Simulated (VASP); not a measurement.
# Ag (R-3m) in VASP: further runs

Ag is run at these levels: LDA; tasks: electric field gradients.

All numbers are computed with VASP 6.6.1; they aren't measurements. Logs are shortened: lines on timing, memory, paths and dates and some standing lists are left out, and cuts for length are marked.

## 1. The cell of the first run

The structure is trigonal, space group R-3m (No. 166). Conventional cell: a = 2.918 Å, b = 2.918 Å, c = 6.936 Å, α = 90.00°, β = 90.00°, γ = 120.00°. Ag (site symmetry -3m) has 12 Ag at 2.86 to 2.92 Å within 3.8 Å.

## 2. Electric field gradients, LDA (equal xy, yz and zx shear strains of -2 %)

The input, INCAR:

```
SYSTEM = Ag
ALGO = Normal
EDIFF = 1E-8
ENCUT = 520
ISIF = 2
ISMEAR = -1
LASPH = .True.
LCHARG = .False.
LEFG = .True.
LREAL = .False.
LWAVE = .False.
NBANDS = 12
NELM = 100
PREC = Accurate
SIGMA = 0.05
```

The input, KPOINTS:

```
k-points
0
Gamma
  15 15 15
  0 0 0
```

The input, POSCAR:

```
Ag
1.0
   -0.0408620000      2.0226690000      2.0226690000
    2.0226690000     -0.0408620000      2.0226690000
    2.0226690000      2.0226690000     -0.0408620000
Ag
1
Direct
    0.0000000000      0.0000000000      0.0000000000
```

Potentials or basis: VASP PAW LDA potentials, release 64 (Ag).

The run is started by

```bash
$ cat potpaw_LDA.64/Ag/POTCAR > POTCAR
$ mpirun -np 1 vasp_std > vasp.out
```

OUTCAR:

```text
SYSTEM = Ag
   EDIFF = 1E-8
   ENCUT = 520
   ISIF = 2
   ISMEAR = -1
   LASPH = .True.
   LREAL = .False.
   NELM = 100
   PREC = Accurate

 ion  position               nearest neighbor table
   1  0.000  0.000  0.000-

  LATTYP: Found a trigonal (rhomboedric) cell.
 ALAT       =     2.8607777736
 COS(alpha) =     0.4797000918

  Lattice vectors:

 A1 = (  -0.0408620000,   2.0226690000,   2.0226690000)
 A2 = (   2.0226690000,  -0.0408620000,   2.0226690000)
 A3 = (   2.0226690000,   2.0226690000,  -0.0408620000)

Analysis of symmetry for initial positions (statically):
=====================================================================
 Subroutine PRICEL returns:
 Original cell was already a primitive cell.

 Routine SETGRP: Setting up the symmetry group for a
 trigonal (rhombohedral) supercell.

 Subroutine GETGRP returns: Found 12 space group operations
 (whereof 12 operations were pure point group operations)
 out of a pool of 12 trial point group operations.

The static configuration has the point symmetry D_3d.

Analysis of symmetry for dynamics (positions and initial velocities):
=====================================================================
 Subroutine PRICEL returns:
 Original cell was already a primitive cell.

 Routine SETGRP: Setting up the symmetry group for a
 trigonal (rhombohedral) supercell.

 Subroutine GETGRP returns: Found 12 space group operations
 (whereof 12 operations were pure point group operations)
 out of a pool of 12 trial point group operations.

The dynamic configuration has the point symmetry D_3d.

 Subroutine INISYM returns: Found 12 space group operations
 (whereof 12 operations are pure point group operations),
 and found     1 'primitive' translations

----------------------------------------------------------------------------------------

                                     Primitive cell

  volume of cell :      17.0517

  direct lattice vectors                    reciprocal lattice vectors
    -0.040862000  2.022669000  2.022669000    -0.239830639  0.244775601  0.244775601
     2.022669000 -0.040862000  2.022669000     0.244775601 -0.239830639  0.244775601
     2.022669000  2.022669000 -0.040862000     0.244775601  0.244775601 -0.239830639

  length of vectors
     2.860777774  2.860777774  2.860777774     0.421128158  0.421128158  0.421128158

  position of ions in fractional coordinates (direct lattice)
     0.000000000  0.000000000  0.000000000

  ion indices of the primitive-cell ions
   primitive index   ion index
                 1           1

----------------------------------------------------------------------------------------

 KPOINTS: k-points

Automatic generation of k-mesh.
 Grid dimensions read from file:
 generate k-points for:   15   15   15

 Generating k-lattice:

  Cartesian coordinates                     Fractional coordinates (reciprocal lattice)
    -0.015988709  0.016318373  0.016318373     0.066666667 -0.000000000 -0.000000000
     0.016318373 -0.015988709  0.016318373    -0.000000000  0.066666667 -0.000000000
     0.016318373  0.016318373 -0.015988709    -0.000000000 -0.000000000  0.066666667

  Length of vectors
     0.028075211  0.028075211  0.028075211

  Shift w.r.t. Gamma in fractional coordinates (k-lattice)
     0.000000000  0.000000000  0.000000000

 Subroutine IBZKPT returns following result:
 ===========================================

 Found    344 irreducible k-points:

 Following reciprocal coordinates:
            Coordinates               Weight
  0.000000  0.000000  0.000000      1.000000
  0.066667 -0.000000 -0.000000      6.000000
  0.133333  0.000000  0.000000      6.000000
  0.200000  0.000000 -0.000000      6.000000
  0.266667  0.000000  0.000000      6.000000
  0.333333  0.000000 -0.000000      6.000000
[... 16 lines left out ...]
  0.133333  0.133333  0.000000      6.000000
  0.200000  0.133333 -0.000000     12.000000
 [... further k-points ...]
   k-points           NKPTS =    344   k-points in BZ     NKDIM =    344   number of bands    NBANDS=     12
   number of dos      NEDOS =    301   number of ions     NIONS =      1
   total plane-waves  NPLWV =  13824
   dimension x,y,z NGX =    24 NGY =   24 NGZ =   24
   dimension x,y,z NGXF=    48 NGYF=   48 NGZF=   48
   ions per type =               1
   NGX,Y,Z   is equivalent  to a cutoff of  13.95, 13.95, 13.95 a.u.
   NGXF,Y,Z  is equivalent  to a cutoff of  27.89, 27.89, 27.89 a.u.
 SYSTEM =  Ag
   PREC   = accura    normal or accurate (medium, high low for compatibility)
   ISTART =      0    job   : 0-new  1-cont  2-samecut
   ICHARG =      2    charge: 1-file 2-atom 10-const
   ISPIN  =      1    spin polarized calculation?
   LNONCOLLINEAR =      F non collinear calculations
   LSORBIT =      F    spin-orbit coupling
   LASPH  =      T    aspherical Exc in radial PAW
   ENCUT  =  520.0 eV  38.22 Ry    6.18 a.u.   5.32  5.32  5.32*2*pi/ulx,y,z
   NELM   =    100;   NELMIN=  2; NELMDL= -5     # of ELM steps
   EDIFF  = 0.1E-07   stopping-criterion for ELM
   LREAL  =      F    real-space projection
   EDIFFG = 0.1E-06   stopping-criterion for IOM
   NSW    =      0    number of steps for IOM
   IBRION =     -1    ionic relax: 0-MD 1-quasi-New 2-CG
   NFREE  =      0    steps in history (QN), initial steepest desc. (CG)
   ISIF   =      2    stress and relaxation
   ISYM   =      2    0-nonsym 1-usesym 2-fastsym
   POTIM  = 0.5000    time-step for ionic-motion
   TEBEG  =    0.0;   TEEND  =   0.0 temperature during run
   PSTRESS=    0.0 pullay stress
   NELECT =      11.0000    total number of electrons
   NUPDOWN=      -1.0000    fix difference up-down
   EMIN   =  10.00;   EMAX   =-10.00  energy-range for DOS
   EFERMI =   0.00;   METHOD = LEGACY
   ISMEAR =    -1;   SIGMA  =   0.05  broadening in eV -4-tet -1-fermi 0-gaus
   EFERMI_NEDOS =   21; number of points for ismear=-14 and -15
   IALGO  =     38    algorithm
   IMIX   =      4    mixing-type and parameters
     AMIX     =   0.40;   BMIX     =  1.00
     AMIX_MAG =   1.60;   BMIX_MAG =  1.00
  volume/ion in A,a.u.               =      17.05       115.07
  Fermi-wavevector in a.u.,A,eV,Ry     =   1.414544  2.673101 27.224374  2.000935
  Thomas-Fermi vector in A             =   2.536075
   LORBIT       =      0    0 simple, 1 ext, 2 COOP (PROOUT), +10 PAW based schemes
   GGA     = CA    functional components
   LHFCALC =     F    Hartree Fock is set to
   AEXX    =    0.0000 exact exchange contribution
   IVDW    =     0    specifies the selected vdW correction
   LEPSILON=     F    determine dielectric tensor
   LRPA    =     F    only Hartree local field effects (RPA)
 non-spin polarized calculation
  energy-cutoff  :      520.00
  volume of cell :       17.05
 maximum number of plane-waves:       483
 NGX is ok and might be reduce to    24

 number of electron      10.9999999 magnetization

 Free energy of the ion-electron system (eV)
  ---------------------------------------------------
  ext. energy  EPLUGINS =         0.00000000
  ---------------------------------------------------
  free energy    TOTEN  =        -3.75486978 eV

  energy without entropy =       -3.75208648  energy(sigma->0) =       -3.75347813

 E-fermi :   8.2484     XC(G=0): -12.5826

 val. band max:        8.2369497302   @ k =   0.4667   0.4667   0.2667
 cond. band min:       8.2588744385   @ k =  -0.2667  -0.2667   0.2000
 fundamental gap:      0.0219247083
 Fermi energy:         8.2483634208

 k-point     1 :       0.0000    0.0000    0.0000
  band No.  band energies     occupation
      1       0.3180      2.00000
      2       3.2947      2.00000
      3       3.2947      2.00000
      4       3.5015      2.00000
      5       4.4319      2.00000
      6       4.4319      2.00000
      7      24.1293      0.00000
      8      27.3290      0.00000
      9      27.3290      0.00000
     10      28.4050      0.00000
     11      32.6042      0.00000
     12      33.3615      0.00000

 k-point     2 :       0.0667   -0.0000   -0.0000
  band No.  band energies     occupation
      1       0.4544      2.00000
      2       3.2751      2.00000
      3       3.3261      2.00000
      4       3.5315      2.00000
      5       4.4193      2.00000
      6       4.4197      2.00000
      7      24.1205      0.00000
      8      26.3300      0.00000
      9      27.4013      0.00000
     10      28.3891      0.00000
     11      32.4923      0.00000
     12      33.1671      0.00000

 k-point     3 :       0.1333    0.0000    0.0000
  band No.  band energies     occupation
      1       0.8406      2.00000
      2       3.2302      2.00000
      3       3.3995      2.00000
      4       3.6165      2.00000
      5       4.4042      2.00000
      6       4.4053      2.00000
      7      23.2520      0.00000
      8      25.1600      0.00000
      9      27.5657      0.00000
     10      28.4634      0.00000
     11      31.4254      0.00000
     12      32.5518      0.00000
[... 286 lines left out ...]
 k-point    23 :       0.1333    0.1333    0.0000
  band No.  band energies     occupation
      1       1.0312      2.00000
      2       3.0789      2.00000
      3       3.5728      2.00000
      4       3.6997      2.00000
      5       4.1788      2.00000
      6       4.5515      2.00000
      7      24.3634      0.00000
      8      25.5473      0.00000
      9      25.7061      0.00000
     10      26.5026      0.00000
     11      31.8392      0.00000
     12      33.1261      0.00000

 k-point    24 :       0.2000    0.1333   -0.0000
  band No.  band energies     occupation
      1       1.4535      2.00000
      2       2.9659      2.00000
      3       3.6613      2.00000
      4       3.8373      2.00000
      5       4.1695      2.00000
      6       4.6228      2.00000
      7      22.9427      0.00000
      8      24.8088      0.00000
      9      25.6777      0.00000
     10      26.4978      0.00000
     11      30.1613      0.00000
     12      33.2020      0.00000

 [... further k-points ...]

------------------------ aborting loop because EDIFF is reached ----------------------------------------

  FORCE on cell =-STRESS in cart. coord.  units (eV):
  Direction    XX          YY          ZZ          XY          YZ          ZX
  --------------------------------------------------------------------------------------
  -------------------------------------------------------------------------------------
  Total       -0.7570563     -0.7570563     -0.7570563      0.0506635      0.0506635      0.0506635
  in kB      -71.1329874    -71.1329874    -71.1329874      4.7603425      4.7603425      4.7603425
  external PRESSURE =     -71.1329874 kB  Pullay stress =       0.0000000 kB

 VOLUME and BASIS-vectors are now :
 -----------------------------------------------------------------------------
  energy-cutoff  :      520.00
  volume of cell :       17.05
      direct lattice vectors                 reciprocal lattice vectors
    -0.040862000  2.022669000  2.022669000    -0.239830639  0.244775601  0.244775601
     2.022669000 -0.040862000  2.022669000     0.244775601 -0.239830639  0.244775601
     2.022669000  2.022669000 -0.040862000     0.244775601  0.244775601 -0.239830639

 POSITION                                       TOTAL-FORCE (eV/Angst)
 -----------------------------------------------------------------------------------
      0.00000      0.00000      0.00000        -0.000000      0.000000      0.000000
 -----------------------------------------------------------------------------------
    total drift:                                0.000000      0.000000      0.000000

  FREE ENERGIE OF THE ION-ELECTRON SYSTEM (eV)
  ---------------------------------------------------
  free  energy   TOTEN  =        -3.7548697815 eV

  energy  without entropy=       -3.7520864842  energy(sigma->0) =       -3.75347813

 Electric field gradients (V/A^2)
---------------------------------------------------------------------
 ion       V_xx      V_yy      V_zz      V_xy      V_xz      V_yz
---------------------------------------------------------------------
   1      -0.000     0.000    -0.000    -0.954    -0.954    -0.954
---------------------------------------------------------------------

 Electric field gradients after diagonalization (V/A^2)
 (convention: |V_zz| > |V_xx| > |V_yy|)
----------------------------------------------------------------------
 ion       V_xx      V_yy      V_zz     asymmetry (V_yy - V_xx)/ V_zz
----------------------------------------------------------------------
   1       0.954     0.954    -1.908       0.000
----------------------------------------------------------------------

           NMR quadrupolar parameters

 Cq : quadrupolar parameter    Cq=e*Q*V_zz/h
 eta: asymmetry parameters     (V_yy - V_xx)/ V_zz
 Q  : nuclear electric quadrupole moment in mb (millibarn)
----------------------------------------------------------------------
 ion       Cq(MHz)       eta       Q (mb)
----------------------------------------------------------------------
   1      -0.005       0.000       1.000
----------------------------------------------------------------------
```

Wall time 40 s (1 thread of Intel Xeon Platinum 8259CL at 2.50GHz (Skylake/Cascade Lake), shared host); peak memory 0.18 GiB.

What came out:

```yaml
Free_energy: -3.7549 eV
Pressure: -7.1 GPa
Band_gap_on_the_k_mesh: zero (an odd number of electrons rules out a gap without spin polarisation)
Largest_electric_field_gradient_by_atom: Ag -1.9 V/Å²
```

Stress tensor (GPa, compression positive):
```
-7.11  0.48  0.48
 0.48 -7.11  0.48
 0.48  0.48 -7.11
```

Electric field gradients, principal values (V/Å²):
```tsv
atom	least	middle	greatest (by size)
1 Ag	0.954	0.954	-1.908
```

Caveat: the cell differs from its parent crystal (equal xy, yz and zx shear strains of -2 %); the cell stands under tension; without QUAD_EFG the Cq values of the log hold for a quadrupole moment of 1 mb, not for the nuclei.

(Continued in part 2 of 2.)

The gap in the log of VASP goes by the Fermi energy; the results here count the filled bands.